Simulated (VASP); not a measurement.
# TiNi (Pm-3m) in VASP: a series of runs

Runs on TiNi. Level: LDA. Tasks: single point.

Everything below comes from runs of VASP 6.6.1. Logs are shortened: lines on timing, memory, paths and dates and some standing lists are left out, and cuts for length are marked.

## Step 1: The cell of the first run

Symmetry: Pm-3m, No. 221, cubic system. Conventional cell: a = 2.963 Å, b = 2.963 Å, c = 2.963 Å, α = 90.00°, β = 90.00°, γ = 90.00°. Within 3.4 Å of Ti (site symmetry m-3m) lie 8 Ni at 2.57 Å and 6 Ti at 2.96 Å. Within 3.4 Å of Ni (site symmetry m-3m) lie 8 Ti at 2.57 Å and 6 Ni at 2.96 Å.

## Step 2: Single point, LDA, collinear spin, ferromagnetic start

The input, INCAR:

```
SYSTEM = TiNi
PREC     = Accurate       ! precision mode
ENCUT    = 600            ! plane-wave cutoff, eV
EDIFF    = 1E-6           ! SCF threshold, eV
ISMEAR   = -1             ! smearing method
SIGMA    = 0.05           ! smearing width, eV
LREAL    = .False.        ! projectors in reciprocal space
LASPH    = .True.         ! aspherical terms in the spheres
NELM     = 200            ! most SCF steps
ALGO     = Normal         ! electronic algorithm
ISIF     = 2              ! what is computed and relaxed
LWAVE    = .False.        ! write WAVECAR
LCHARG   = .False.        ! write CHGCAR
ISPIN    = 2              ! spin polarisation
MAGMOM   = 0 1.5          ! initial moments
LORBIT   = 11             ! projections on sites
LMAXMIX  = 4              ! l up to which the mixer works
NBANDS   = 22             ! bands
GGA_COMPAT= .False.
```

The input, KPOINTS:

```
Automatic mesh
0
Gamma
  9 9 9
  0 0 0
```

The input, POSCAR:

```
TiNi
1.0
    2.9629550145      0.0000000000      0.0000000000
    0.0000000000      2.9629550145      0.0000000000
    0.0000000000      0.0000000000      2.9629550145
Ti Ni
1 1
Direct
    0.5000000000      0.5000000000      0.5000000000
    0.0000000000      0.0000000000      0.0000000000
```

Potentials or basis: VASP PAW LDA potentials, release 64 (Ti_sv, Ni).

On the command line:

```bash
cat potpaw_LDA.64/Ti_sv/POTCAR potpaw_LDA.64/Ni/POTCAR > POTCAR
mpirun -np 1 vasp_std > vasp.out
```

OUTCAR:

```text
SYSTEM = TiNi
   PREC = Accurate
   ENCUT = 600
   EDIFF = 1E-6
   ISMEAR = -1
   LREAL = .False.
   LASPH = .True.
   NELM = 200
   ISIF = 2
   ISPIN = 2
   LORBIT = 11

 ion  position               nearest neighbor table
   1  0.500  0.500  0.500-   2 2.57   2 2.57   2 2.57   2 2.57   2 2.57   2 2.57   2 2.57   2 2.57

   2  0.000  0.000  0.000-   1 2.57   1 2.57   1 2.57   1 2.57   1 2.57   1 2.57   1 2.57   1 2.57

  LATTYP: Found a simple cubic cell.
 ALAT       =     2.9629550145

  Lattice vectors:

 A1 = (   2.9629550145,   0.0000000000,   0.0000000000)
 A2 = (   0.0000000000,   2.9629550145,   0.0000000000)
 A3 = (   0.0000000000,   0.0000000000,   2.9629550145)

Analysis of symmetry for initial positions (statically):
=====================================================================
 Subroutine PRICEL returns:
 Original cell was already a primitive cell.

 Routine SETGRP: Setting up the symmetry group for a
 simple cubic supercell.

 Subroutine GETGRP returns: Found 48 space group operations
 (whereof 48 operations were pure point group operations)
 out of a pool of 48 trial point group operations.

The static configuration has the point symmetry O_h .

Analysis of symmetry for dynamics (positions and initial velocities):
=====================================================================
 Subroutine PRICEL returns:
 Original cell was already a primitive cell.

 Routine SETGRP: Setting up the symmetry group for a
 simple cubic supercell.

 Subroutine GETGRP returns: Found 48 space group operations
 (whereof 48 operations were pure point group operations)
 out of a pool of 48 trial point group operations.

The dynamic configuration has the point symmetry O_h .

Analysis of structural, dynamic, and magnetic symmetry:
=====================================================================
 Subroutine PRICEL returns:
 Original cell was already a primitive cell.

 Routine SETGRP: Setting up the symmetry group for a
 simple cubic supercell.

 Subroutine GETGRP returns: Found 48 space group operations
 (whereof 48 operations were pure point group operations)
 out of a pool of 48 trial point group operations.

The overall configuration has the point symmetry O_h .

 Subroutine INISYM returns: Found 48 space group operations
 (whereof 48 operations are pure point group operations),
 and found     1 'primitive' translations

[... 117 lines left out ...]
  Thomas-Fermi vector in A             =   2.653175
   LORBIT       =     11    0 simple, 1 ext, 2 COOP (PROOUT), +10 PAW based schemes
   GGA     = CA    functional components
   LHFCALC =     F    Hartree Fock is set to
   AEXX    =    0.0000 exact exchange contribution
   IVDW    =     0    specifies the selected vdW correction
   LEPSILON=     F    determine dielectric tensor
   LRPA    =     F    only Hartree local field effects (RPA)
 spin polarized calculation
  energy-cutoff  :      600.00
  volume of cell :       26.01
 maximum number of plane-waves:       895
 NGX is ok and might be reduce to    24

 number of electron      21.9999985 magnetization       0.0183291

 number of electron      21.9999984 magnetization      -0.0006116

 Free energy of the ion-electron system (eV)
  ---------------------------------------------------
  ext. energy  EPLUGINS =         0.00000000
  ---------------------------------------------------
  free energy    TOTEN  =       -15.87989581 eV

  energy without entropy =      -15.85122924  energy(sigma->0) =      -15.86556252

 E-fermi :   9.7105     XC(G=0): -12.9603

 val. band max:        9.6718143493   @ k =   0.3333   0.3333   0.1111
 cond. band min:       9.7321730814   @ k =   0.2222   0.0000   0.0000
 fundamental gap:      0.0603587321
 Fermi energy:         9.7105215203

 spin component 1

 k-point     1 :       0.0000    0.0000    0.0000
  band No.  band energies     occupation
      1     -46.7213      1.00000
      2     -23.1904      1.00000
      3     -23.1904      1.00000
      4     -23.1904      1.00000
      5       1.8149      1.00000
      6       5.6430      1.00000
[... 589 lines left out ...]
     21      26.4835      0.00000
     22      29.7854      0.00000

 [... further k-points ...]

 spin component 2

 k-point     1 :       0.0000    0.0000    0.0000
  band No.  band energies     occupation
      1     -46.7213      1.00000
      2     -23.1905      1.00000
      3     -23.1905      1.00000
      4     -23.1905      1.00000
      5       1.8149      1.00000
      6       5.6427      1.00000
[... 589 lines left out ...]
     21      26.4834      0.00000
     22      29.7853      0.00000

 [... further k-points ...]

------------------------ aborting loop because EDIFF is reached ----------------------------------------

  FORCE on cell =-STRESS in cart. coord.  units (eV):
  Direction    XX          YY          ZZ          XY          YZ          ZX
  --------------------------------------------------------------------------------------
  -------------------------------------------------------------------------------------
  Total       -0.7828645     -0.7828645     -0.7828645      0.0000000      0.0000000      0.0000000
  in kB      -48.2194230    -48.2194230    -48.2194230      0.0000000      0.0000000      0.0000000
  external PRESSURE =     -48.2194230 kB  Pullay stress =       0.0000000 kB

 VOLUME and BASIS-vectors are now :
 -----------------------------------------------------------------------------
  energy-cutoff  :      600.00
  volume of cell :       26.01
      direct lattice vectors                 reciprocal lattice vectors
     2.962955014  0.000000000  0.000000000     0.337500905  0.000000000  0.000000000
     0.000000000  2.962955014  0.000000000     0.000000000  0.337500905  0.000000000
     0.000000000  0.000000000  2.962955014     0.000000000  0.000000000  0.337500905

 POSITION                                       TOTAL-FORCE (eV/Angst)
 -----------------------------------------------------------------------------------
      1.48148      1.48148      1.48148         0.000000      0.000000      0.000000
      0.00000      0.00000      0.00000         0.000000      0.000000      0.000000
 -----------------------------------------------------------------------------------
    total drift:                                0.000000      0.000000     -0.000000

  FREE ENERGIE OF THE ION-ELECTRON SYSTEM (eV)
  ---------------------------------------------------
  free  energy   TOTEN  =       -15.8798958066 eV

  energy  without entropy=      -15.8512292390  energy(sigma->0) =      -15.86556252

 total charge

# of ion       s       p       d       tot
------------------------------------------
    1        2.247   6.170   1.904  10.321
    2        0.598   0.492   8.346   9.436
--------------------------------------------------
tot          2.845   6.662  10.250  19.757

 magnetization (x)

# of ion       s       p       d       tot
------------------------------------------
    1       -0.000  -0.000  -0.000  -0.000
    2       -0.000  -0.000  -0.000  -0.000
--------------------------------------------------
tot         -0.000  -0.000  -0.000  -0.000
```

OSZICAR:

```text
N       E                     dE             d eps       ncg     rms          rms(c)
DAV:   1     0.185499010309E+03    0.18550E+03   -0.11057E+04  3216   0.142E+03
DAV:   2    -0.165467078945E+01   -0.18715E+03   -0.17879E+03  3122   0.336E+02
DAV:   3    -0.175565093863E+02   -0.15902E+02   -0.15465E+02  4602   0.930E+01
DAV:   4    -0.180991369677E+02   -0.54263E+00   -0.54126E+00  3426   0.153E+01
DAV:   5    -0.181135131930E+02   -0.14376E-01   -0.14375E-01  3696   0.235E+00    0.148E+01
DAV:   6    -0.167439152691E+02    0.13696E+01   -0.10023E+01  3528   0.470E+01    0.906E+00
DAV:   7    -0.171647419391E+02   -0.42083E+00   -0.11463E+01  3724   0.385E+01    0.155E+01
DAV:   8    -0.158916005377E+02    0.12731E+01   -0.76450E+00  3564   0.253E+01    0.172E+00
DAV:   9    -0.158855379730E+02    0.60626E-02   -0.18845E-01  4544   0.463E+00    0.141E+00
DAV:  10    -0.158817569857E+02    0.37810E-02   -0.25016E-02  3750   0.172E+00    0.736E-01
DAV:  11    -0.158802726452E+02    0.14843E-02   -0.32309E-03  4250   0.615E-01    0.285E-01
DAV:  12    -0.158799682573E+02    0.30439E-03   -0.86198E-04  4204   0.276E-01    0.125E-01
DAV:  13    -0.158799006983E+02    0.67559E-04   -0.31521E-04  4130   0.153E-01    0.355E-02
DAV:  14    -0.158798975958E+02    0.31025E-05   -0.22619E-05  3642   0.463E-02    0.170E-02
DAV:  15    -0.158798963327E+02    0.12630E-05   -0.21109E-06  3120   0.140E-02    0.999E-03
DAV:  16    -0.158798958066E+02    0.52610E-06   -0.36796E-07  1840   0.565E-03
   1 F= -.15879896E+02 E0= -.15865563E+02  d E =-.286666E-01  mag=    -0.0001
```

stdout:

```text
POSCAR found type information on POSCAR TiNi
 POSCAR found :  2 types and       2 ions
 scaLAPACK will be used
 LDA part: xc-table for (Slater(with rela. corr.)+CA(PZ))
 , standard interpolation
 POSCAR, INCAR and KPOINTS ok, starting setup
 FFT: planning ... GRIDC
 FFT: planning ... GRID_SOFT
 FFT: planning ... GRID
 WAVECAR not read
 entering main loop
```

Run time: 34 s. Hardware: 1 thread of Intel Xeon 8481C, shared host; peak memory 0.16 GiB.

What came out:

* Free energy: -15.8799 eV
* Pressure: -4.8 GPa
* Band gap on the k mesh: zero (filled and empty bands overlap)
* Net moment: 0.00 μB per cell
* Valence electrons inside the program's atomic spheres: Ti 10.32; Ni 9.44

Caveat: the cell stands under tension; the moments typed at the start vanished in this run.

## Step 3: Single point, LDA, collinear spin, ferromagnetic start

This run uses another cell than the first one, of 13.67 Å³/atom.

The input, INCAR:

```
SYSTEM = TiNi
PREC = Accurate
ENCUT = 600
EDIFF = 1E-6
ISMEAR = -1
SIGMA = 0.05
LREAL = .False.
LASPH = .True.
NELM = 200
ALGO = Normal
ISIF = 2
LWAVE = .False.
LCHARG = .False.
ISPIN = 2
MAGMOM = 0 1.5
LORBIT = 11
LMAXMIX = 4
NBANDS = 22
GGA_COMPAT = .False.
```

The input, KPOINTS:

```
regular mesh
0
Gamma
  9 9 9
  0 0 0
```

The input, POSCAR:

```
TiNi
1.0
    3.0127618803      0.0000000000      0.0000000000
    0.0000000000      3.0127618803      0.0000000000
    0.0000000000      0.0000000000      3.0127618803
Ti Ni
1 1
Direct
    0.5000000000      0.5000000000      0.5000000000
    0.0000000000      0.0000000000      0.0000000000
```

Potentials or basis: VASP PAW LDA potentials, release 64 (Ti_sv, Ni).

On the command line:

```bash
cat potpaw_LDA.64/Ti_sv/POTCAR potpaw_LDA.64/Ni/POTCAR > POTCAR
mpirun -np 1 vasp_std > vasp.out
```

It took 36 s on 1 thread of Intel Xeon 8481C, shared host; peak memory 0.16 GiB.

The run converged. Its results:

```
Free energy                                           : -15.8092 eV
Pressure                                              : -12.3 GPa
Band gap on the k mesh                                : zero (filled and empty bands overlap)
Net moment                                            : 0.00 μB per cell
Valence electrons inside the program's atomic spheres : Ti 10.25; Ni 9.36
```

Levels at points of the mesh, in eV from the Fermi level:
Spin up:
| k point | band 9 | band 10 | band 11 | band 12 | band 13 | band 14 |
| --- | --- | --- | --- | --- | --- | --- |
| (0.00, 0.00, 0.00) | -1.98 | -1.98 | 0.41 | 0.41 | 2.50 | 2.50 |
Spin down:
```tsv
k point	band 8	band 9	band 10	band 11	band 12	band 13	band 14	band 15
(0.00, 0.00, 0.00)	-1.98	-1.98	-1.98	0.41	0.41	2.50	2.50	2.50
```

Caveat: the cell stands under tension; the moments typed at the start vanished in this run.

(Continued in part 2 of 2.)

The gap in the log of VASP goes by the Fermi energy; the results here count the filled bands.